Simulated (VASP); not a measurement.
# Ti4Mo (I4/m) in VASP: further runs

Runs on Ti4Mo. Level: PBE. Tasks: single point.

All numbers are computed with VASP 6.6.1; they aren't measurements. Logs are shortened: lines on timing, memory, paths and dates and some standing lists are left out, and cuts for length are marked.

## Step 1: The cell of the first run

Symmetry: I4/m, No. 87, tetragonal system. Conventional cell: a = 5.990 Å, b = 5.990 Å, c = 4.729 Å, α = 90.00°, β = 90.00°, γ = 90.00°. Ti (site symmetry m) has 3 Mo at 2.49 to 3.12 Å and 9 Ti at 2.70 to 3.04 Å within 3.3 Å. Within 3.3 Å of Mo (site symmetry 4/m) lie 12 Ti at 2.49 to 3.12 Å.

## Step 2: Single point, PBE

INCAR

```
SYSTEM = Ti4Mo
PREC     = Accurate       ! precision mode
ENCUT    = 500            ! plane-wave cutoff, eV
EDIFF    = 1E-6           ! SCF threshold, eV
ISMEAR   = 0              ! smearing method
SIGMA    = 0.2            ! smearing width, eV
LREAL    = .FALSE.        ! projectors in reciprocal space
LASPH    = .TRUE.         ! aspherical terms in the spheres
NELM     = 120            ! most SCF steps
ALGO     = Normal         ! electronic algorithm
ISIF     = 2              ! what is computed and relaxed
LWAVE    = .FALSE.        ! write WAVECAR
LCHARG   = .TRUE.         ! write CHGCAR
GGA      = PE             ! functional
LELF     = .TRUE.         ! ELF
LVHAR    = .TRUE.       
NBANDS   = 39             ! bands
GGA_COMPAT= .FALSE.
```

KPOINTS

```
regular mesh
0
G
  5 5 5
  0 0 0
```

POSCAR

```
Ti4Mo
1.0
   -2.9949182819      2.9949182819      2.3644563191
    2.9949182819     -2.9949182819      2.3644563191
    2.9949182819      2.9949182819     -2.3644563191
Ti Mo
4 1
Direct
    0.6275216088      0.1861865281      0.8137081368
    0.3724783912      0.8138134719      0.1862918632
    0.8138134719      0.6275216088      0.4413350807
    0.1861865281      0.3724783912      0.5586649193
    0.0000000000      0.0000000000      0.0000000000
```

Potentials or basis: VASP PAW PBE potentials, release 64 (Ti_sv, Mo_sv).

Started as:

```console
> cat potpaw_PBE.64/Ti_sv/POTCAR potpaw_PBE.64/Mo_sv/POTCAR > POTCAR
> mpirun -np 1 vasp_std > vasp.out
```

OUTCAR:

```text
SYSTEM = Ti4Mo
   PREC = Accurate
   ENCUT = 500
   EDIFF = 1E-6
   ISMEAR = 0
   LREAL = .FALSE.
   LASPH = .TRUE.
   NELM = 120
   ISIF = 2
   GGA = PE

 ion  position               nearest neighbor table
   1  0.628  0.186  0.814-   5 2.49   2 2.70   4 2.87   3 2.87   2 2.89   2 2.89   5 3.12   5 3.12

   2  0.372  0.814  0.186-   5 2.49   1 2.70   3 2.87   4 2.87   1 2.89   1 2.89   5 3.12   5 3.12

   3  0.814  0.628  0.441-   5 2.49   4 2.70   2 2.87   1 2.87   4 2.89   4 2.89   5 3.12   5 3.12

   4  0.186  0.372  0.559-   5 2.49   3 2.70   1 2.87   2 2.87   3 2.89   3 2.89   5 3.12   5 3.12

   5  0.000  0.000  0.000-   4 2.49   3 2.49   2 2.49   1 2.49   2 3.12   1 3.12   4 3.12   3 3.12
                             3 3.12   4 3.12   2 3.12   1 3.12

  LATTYP: Found a body centered tetragonal cell.
 ALAT       =     5.9898365638
 C/A-ratio  =     0.7894894273

  Lattice vectors:

 A1 = (  -2.9949182819,   2.9949182819,   2.3644563191)
 A2 = (   2.9949182819,  -2.9949182819,   2.3644563191)
 A3 = (   2.9949182819,   2.9949182819,  -2.3644563191)

Analysis of symmetry for initial positions (statically):
=====================================================================
 Subroutine PRICEL returns:
 Original cell was already a primitive cell.

 Routine SETGRP: Setting up the symmetry group for a
 body centered tetragonal supercell.

 Subroutine GETGRP returns: Found  8 space group operations
 (whereof  8 operations were pure point group operations)
 out of a pool of 16 trial point group operations.

The static configuration has the point symmetry C_4h.

Analysis of symmetry for dynamics (positions and initial velocities):
=====================================================================
 Subroutine PRICEL returns:
 Original cell was already a primitive cell.

 Routine SETGRP: Setting up the symmetry group for a
 body centered tetragonal supercell.

 Subroutine GETGRP returns: Found  8 space group operations
 (whereof  8 operations were pure point group operations)
 out of a pool of 16 trial point group operations.

The dynamic configuration has the point symmetry C_4h.

 Subroutine INISYM returns: Found  8 space group operations
 (whereof  8 operations are pure point group operations),
 and found     1 'primitive' translations

----------------------------------------------------------------------------------------

[... 93 lines left out ...]
   NELM   =    120;   NELMIN=  2; NELMDL= -5     # of ELM steps
   EDIFF  = 0.1E-05   stopping-criterion for ELM
   LREAL  =      F    real-space projection
   EDIFFG = 0.1E-04   stopping-criterion for IOM
   NSW    =      0    number of steps for IOM
   IBRION =     -1    ionic relax: 0-MD 1-quasi-New 2-CG
   NFREE  =      0    steps in history (QN), initial steepest desc. (CG)
   ISIF   =      2    stress and relaxation
   ISYM   =      2    0-nonsym 1-usesym 2-fastsym
   POTIM  = 0.5000    time-step for ionic-motion
   TEBEG  =    0.0;   TEEND  =   0.0 temperature during run
   PSTRESS=    0.0 pullay stress
   NELECT =      62.0000    total number of electrons
   NUPDOWN=      -1.0000    fix difference up-down
   EMIN   =  10.00;   EMAX   =-10.00  energy-range for DOS
   EFERMI =   0.00;   METHOD = LEGACY
   ISMEAR =     0;   SIGMA  =   0.20  broadening in eV -4-tet -1-fermi 0-gaus
   EFERMI_NEDOS =   21; number of points for ismear=-14 and -15
   IALGO  =     38    algorithm
   IMIX   =      4    mixing-type and parameters
     AMIX     =   0.40;   BMIX     =  1.00
     AMIX_MAG =   1.60;   BMIX_MAG =  1.00
  volume/ion in A,a.u.               =      16.97       114.50
  Fermi-wavevector in a.u.,A,eV,Ry     =   1.474637  2.786659 29.586587  2.174553
  Thomas-Fermi vector in A             =   2.589384
   LORBIT       =      0    0 simple, 1 ext, 2 COOP (PROOUT), +10 PAW based schemes
   GGA     = PE    functional components
   LHFCALC =     F    Hartree Fock is set to
   AEXX    =    0.0000 exact exchange contribution
   IVDW    =     0    specifies the selected vdW correction
   LEPSILON=     F    determine dielectric tensor
   LRPA    =     F    only Hartree local field effects (RPA)
 non-spin polarized calculation
 Gauss-broadening in eV      SIGMA  =   0.20
  energy-cutoff  :      500.00
  volume of cell :       84.83
 maximum number of plane-waves:      2180
   NGX = 17   NGY = 17   NGZ = 17

 number of electron      62.0000004 magnetization

 Free energy of the ion-electron system (eV)
  ---------------------------------------------------
  ext. energy  EPLUGINS =         0.00000000
  ---------------------------------------------------
  free energy    TOTEN  =       -42.14733389 eV

  energy without entropy =      -42.03341318  energy(sigma->0) =      -42.09037353

 E-fermi :   8.8450     XC(G=0): -11.8375

 val. band max:        8.8234427296   @ k =  -0.4000   0.4000   0.4000
 cond. band min:       8.8670152479   @ k =   0.2000   0.2000  -0.0000
 fundamental gap:      0.0435725184
 Fermi energy:         8.8450476114

 k-point     1 :       0.0000    0.0000    0.0000
  band No.  band energies     occupation
      1     -51.1791      2.00000
      2     -47.7797      2.00000
      3     -47.6893      2.00000
      4     -47.6487      2.00000
      5     -47.6487      2.00000
      6     -25.6225      2.00000
[... 871 lines left out ...]
     38      10.4938      0.00000
     39      10.6515      0.00000

------------------------ aborting loop because EDIFF is reached ----------------------------------------

  FORCE on cell =-STRESS in cart. coord.  units (eV):
  Direction    XX          YY          ZZ          XY          YZ          ZX
  --------------------------------------------------------------------------------------
  -------------------------------------------------------------------------------------
  Total       -0.0376489     -0.0376489     -0.0033112      0.0000003      0.0000000      0.0000000
  in kB       -0.7110522     -0.7110522     -0.0625359      0.0000052      0.0000000      0.0000000
  external PRESSURE =      -0.4948801 kB  Pullay stress =       0.0000000 kB

 VOLUME and BASIS-vectors are now :
 -----------------------------------------------------------------------------
  energy-cutoff  :      500.00
  volume of cell :       84.83
      direct lattice vectors                 reciprocal lattice vectors
    -2.994918282  2.994918282  2.364456319     0.000000000  0.166949463  0.211465103
     2.994918282 -2.994918282  2.364456319     0.166949463  0.000000000  0.211465103
     2.994918282  2.994918282 -2.364456319     0.166949463  0.166949463  0.000000000

 POSITION                                       TOTAL-FORCE (eV/Angst)
 -----------------------------------------------------------------------------------
      1.11523      3.75875      0.00000         0.017318     -0.009981      0.000000
      1.87969     -0.76383      2.36446        -0.017318      0.009981     -0.000000
      0.76383      1.87969      2.36446        -0.009981     -0.017318     -0.000000
      2.23108      1.11523      0.00000         0.009981      0.017318      0.000000
      0.00000      0.00000      0.00000         0.000000      0.000000      0.000000
 -----------------------------------------------------------------------------------
    total drift:                               -0.000000      0.000000      0.000000

  FREE ENERGIE OF THE ION-ELECTRON SYSTEM (eV)
  ---------------------------------------------------
  free  energy   TOTEN  =       -42.1473338890 eV

  energy  without entropy=      -42.0334131778  energy(sigma->0) =      -42.09037353
```

Run time: 74 s. Hardware: 1 thread of Intel Xeon (Emerald Rapids), shared host; peak memory 0.23 GiB.

Results:

| Property | Result |
| --- | --- |
| Free energy | -42.1473 eV |
| Pressure | 0.0 GPa |
| Largest force | 0.020 eV/Å |
| Band gap on the k mesh | zero (bands 31 and 32 overlap by 0.14 eV) |

Forces on the atoms (eV/Å):
```
Ti   0.017 -0.010  0.000
Ti  -0.017  0.010  0.000
Ti  -0.010 -0.017  0.000
Ti   0.010  0.017  0.000
Mo   0.000  0.000  0.000
```

Levels at points of the mesh, in eV from the Fermi level:
| k point | band 28 | band 29 | band 30 | band 31 | band 32 | band 33 | band 34 | band 35 |
| --- | --- | --- | --- | --- | --- | --- | --- | --- |
| (0.00, 0.00, 0.00) | -1.22 | -1.16 | -1.16 | -0.29 | 0.50 | 0.50 | 0.69 | 1.11 |

## Step 3: Single point, PBE

INCAR

```
ALGO = Normal
EDIFF = 1E-6
ENCUT = 500
GGA = PE
GGA_COMPAT = False
ISIF = 2
ISMEAR = 0
LASPH = True
LCHARG = False
LREAL = False
LWAVE = False
NBANDS = 39
NELM = 120
PREC = Accurate
SIGMA = 0.1
```

KPOINTS

```
k-points
0
Gamma
  6 6 6
```

POSCAR

```
Ti4Mo
1.0
   -2.9949182819      2.9949182819      2.3644563191
    2.9949182819     -2.9949182819      2.3644563191
    2.9949182819      2.9949182819     -2.3644563191
Ti Mo
4 1
Direct
    0.3724783912      0.1861865281      0.5586649193
    0.6275216088      0.8138134719      0.4413350807
    0.1861865281      0.6275216088      0.8137081368
    0.8138134719      0.3724783912      0.1862918632
    0.0000000000      0.0000000000      0.0000000000
```

Potentials or basis: VASP PAW PBE potentials, release 64 (Ti_sv, Mo_sv).

Started as:

```console
> cat potpaw_PBE.64/Ti_sv/POTCAR potpaw_PBE.64/Mo_sv/POTCAR > POTCAR
> mpirun -np 1 vasp_std > vasp.out
```

It took 2.2 min on 1 thread of Intel Xeon (Emerald Rapids), shared host; peak memory 0.25 GiB.

The run converged. Its results:

| Item | Value |
| --- | --- |
| Free energy | -42.1125 eV |
| Pressure | -0.3 GPa |
| Largest force | 0.076 eV/Å |
| Band gap on the k mesh | zero (bands 31 and 32 overlap by 0.29 eV) |

Forces in eV/Å, atoms in the order of the input:
```
Ti  -0.052 -0.055  0.000
Ti   0.052  0.055  0.000
Ti   0.055 -0.052  0.000
Ti  -0.055  0.052  0.000
Mo   0.000  0.000  0.000
```

Stress tensor (GPa, compression positive):
```
-0.15  0.00  0.00
 0.00 -0.15  0.00
 0.00  0.00 -0.51
```

Levels at points of the mesh, in eV from the Fermi level:
```tsv
k point	band 28	band 29	band 30	band 31	band 32	band 33	band 34	band 35
(0.00, 0.00, 0.00)	-1.22	-1.16	-1.16	-0.28	0.50	0.50	0.69	1.11
(0.50, 0.00, 0.00)	-0.75	-0.75	-0.24	-0.11	-0.09	0.11	0.54	0.94
(0.50, 0.50, 0.00)	-1.17	-0.80	-0.70	-0.32	0.04	0.28	0.98	1.84
(0.50, 0.50, 0.50)	-1.84	-0.66	-0.33	0.20	0.22	0.86	1.14	1.14
```

## Step 4: Single point, PBE

This run uses another cell than the first one, of 16.90 Å³/atom.

INCAR

```
PREC = Accurate ; ENCUT = 500
EDIFF = 1E-6 ; ISMEAR = 0
SIGMA = 0.1 ; LREAL = F
LASPH = T ; NELM = 120
ALGO = Normal ; ISIF = 2
LWAVE = F ; LCHARG = F
GGA = PE ; NBANDS = 39
GGA_COMPAT = F
```

KPOINTS

```
regular mesh
0
Gamma
  10 10 10
```

POSCAR

```
Ti4Mo
1.0
   -3.6276992982      3.6276992982      1.6048127703
    3.6276992982     -3.6276992982      1.6048127703
    3.6276992982      3.6276992982     -1.6048127703
Ti Mo
4 1
Direct
    0.2195759723      0.5905868392      0.8101628116
    0.5905868392      0.7804240277      0.3710108669
    0.4094131608      0.2195759723      0.6289891331
    0.7804240277      0.4094131608      0.1898371884
    0.0000000000      0.0000000000      0.0000000000
```

Potentials or basis: VASP PAW PBE potentials, release 64 (Ti_sv, Mo_sv).

Started as:

```console
> cat potpaw_PBE.64/Ti_sv/POTCAR potpaw_PBE.64/Mo_sv/POTCAR > POTCAR
> mpirun -np 1 vasp_std > vasp.out
```

OUTCAR:

```text
PREC = Accurate
   ENCUT = 500
   EDIFF = 1E-6
   ISMEAR = 0
   LREAL = F
   LASPH = T
   NELM = 120
   ISIF = 2
   GGA = PE

 ion  position               nearest neighbor table
   1  0.220  0.591  0.810-   5 2.67   5 2.67   4 2.85   4 2.85   3 2.92   3 2.92   2 2.92   2 2.92

   2  0.591  0.780  0.371-   5 2.67   5 2.67   3 2.85   3 2.85   4 2.92   4 2.92   1 2.92   1 2.92

   3  0.409  0.220  0.629-   5 2.67   5 2.67   2 2.85   2 2.85   1 2.92   1 2.92   4 2.92   4 2.92
[... 1216 lines left out ...]
  --------------------------------------------------------------------------------------
  -------------------------------------------------------------------------------------
  Total       -0.0652841     -0.0652841     -0.0556449     -0.0000001      0.0000000     -0.0000000
  in kB       -1.2381440     -1.2381440     -1.0553325     -0.0000010      0.0000000     -0.0000000
  external PRESSURE =      -1.1772068 kB  Pullay stress =       0.0000000 kB

 VOLUME and BASIS-vectors are now :
 -----------------------------------------------------------------------------
  energy-cutoff  :      500.00
  volume of cell :       84.48
      direct lattice vectors                 reciprocal lattice vectors
    -3.627699298  3.627699298  1.604812770     0.000000000  0.137828403  0.311562825
     3.627699298 -3.627699298  1.604812770     0.137828403  0.000000000  0.311562825
     3.627699298  3.627699298 -1.604812770     0.137828403  0.137828403  0.000000000

 POSITION                                       TOTAL-FORCE (eV/Angst)
 -----------------------------------------------------------------------------------
      4.28494      1.59311     -0.00000         0.004157     -0.012727      0.000000
      2.03459      0.65724      1.60481         0.012727      0.004157      0.000000
      1.59311      2.97046      0.00000        -0.012727     -0.004157     -0.000000
     -0.65724      2.03459      1.60481        -0.004157      0.012727     -0.000000
      0.00000      0.00000      0.00000        -0.000000     -0.000000     -0.000000
 -----------------------------------------------------------------------------------
    total drift:                               -0.000000     -0.000000      0.000000

  FREE ENERGIE OF THE ION-ELECTRON SYSTEM (eV)
  ---------------------------------------------------
  free  energy   TOTEN  =       -42.4912008109 eV

  energy  without entropy=      -42.4473326138  energy(sigma->0) =      -42.46926671
```

Run time: 13 min. Hardware: 1 thread of Oxide Virtual Turin-like, shared host; peak memory 0.46 GiB.

Results:

```
Free energy            : -42.4912 eV
Pressure               : -0.1 GPa
Largest force          : 0.013 eV/Å
Band gap on the k mesh : zero (bands 31 and 32 overlap by 0.84 eV)
```

Forces in eV/Å, atoms in the order of the input:
```
Ti   0.004 -0.013  0.000
Ti   0.013  0.004  0.000
Ti  -0.013 -0.004  0.000
Ti  -0.004  0.013  0.000
Mo   0.000  0.000  0.000
```

## Step 5: Single point, PBE (17.91 Å³/atom)

This run uses another cell than the first one, of 17.91 Å³/atom.

INCAR

```
ALGO = Normal ; EDIFF = 1E-6
ENCUT = 500 ; GGA = PE
GGA_COMPAT = False ; ISIF = 2
ISMEAR = 0 ; LASPH = True
LCHARG = False ; LREAL = False
LWAVE = False ; NBANDS = 39
NELM = 120 ; PREC = Accurate
SIGMA = 0.1
```

KPOINTS

```
k-points
0
Gamma
  10 10 10
```

POSCAR

```
Ti4Mo
1.0
   -3.7067446954      3.7067446954      1.6291690458
    3.7067446954     -3.7067446954      1.6291690458
    3.7067446954      3.7067446954     -1.6291690458
Ti Mo
4 1
Direct
    0.2231329982      0.5904617162      0.8135947144
    0.5904617162      0.7768670018      0.3673287179
    0.4095382838      0.2231329982      0.6326712821
    0.7768670018      0.4095382838      0.1864052856
    0.0000000000      0.0000000000      0.0000000000
```

Started as:

```console
> cat potpaw_PBE.64/Ti_sv/POTCAR potpaw_PBE.64/Mo_sv/POTCAR > POTCAR
> mpirun -np 1 vasp_std > vasp.out
```

Run time: 15 min. Hardware: 1 thread of Oxide Virtual Turin-like, shared host; peak memory 0.48 GiB.

The run converged. Its results:

```yaml
Free_energy: -42.3885 eV
Pressure: -6.2 GPa
Largest_force: 0.015 eV/Å
Band_gap_on_the_k_mesh: zero (bands 31 and 32 overlap by 0.70 eV)
```

Forces on the atoms (eV/Å):
```
Ti   0.007 -0.013  0.000
Ti   0.013  0.007  0.000
Ti  -0.013 -0.007  0.000
Ti  -0.007  0.013  0.000
Mo   0.000  0.000  0.000
```

Stress tensor (GPa, compression positive):
```
-6.17  0.00  0.00
 0.00 -6.17  0.00
 0.00  0.00 -6.25
```

Levels at points of the mesh, in eV from the Fermi level:
```csv
k point,band 29,band 30,band 31,band 32,band 33,band 34
"(0.00, 0.00, 0.00)",-0.40,-0.40,-0.40,0.82,0.94,1.04
"(0.50, 0.00, 0.00)",-0.56,-0.31,-0.15,-0.09,0.00,0.68
"(0.50, 0.50, 0.00)",-0.32,0.23,0.52,0.68,0.75,1.43
"(0.50, 0.50, 0.50)",-0.47,-0.40,0.29,0.46,0.46,0.85
```

Caveat: the cell stands under tension.

## Step 6: Summary

```csv
cell,k mesh,smearing,gap on the mesh (eV),pressure (GPa),largest force (eV/Å)
"a = 4.851 Å, angles 103.7, 103.7, 121.7°, 5 atoms, atomic positions A",5 × 5 × 5,gaussian 0.2 eV,none,0.0,0.02
"a = 4.851 Å, angles 103.7, 103.7, 121.7°, 5 atoms, atomic positions B",6 × 6 × 6,gaussian 0.1 eV,none,-0.3,0.08
"a = 5.375 Å, angles 95.1, 95.1, 145.3°, 5 atoms, atomic positions C",10 × 10 × 10,gaussian 0.1 eV,none,-0.1,0.01
"a = 5.489 Å, angles 95.1, 95.1, 145.5°, 5 atoms, atomic positions D",10 × 10 × 10,gaussian 0.1 eV,none,-6.2,0.01
```

Alike in all rows: task single point; level PBE; potentials or basis VASP PAW PBE potentials, release 64 (Ti_sv, Mo_sv); no spin polarisation; cutoff (eV) 500.

Caveats: the cell stands under tension (at least some runs).

Total energies depend on the potentials used, so only differences within one code and one set of settings carry meaning.

The gap in the log of VASP goes by the Fermi energy; the results here count the filled bands.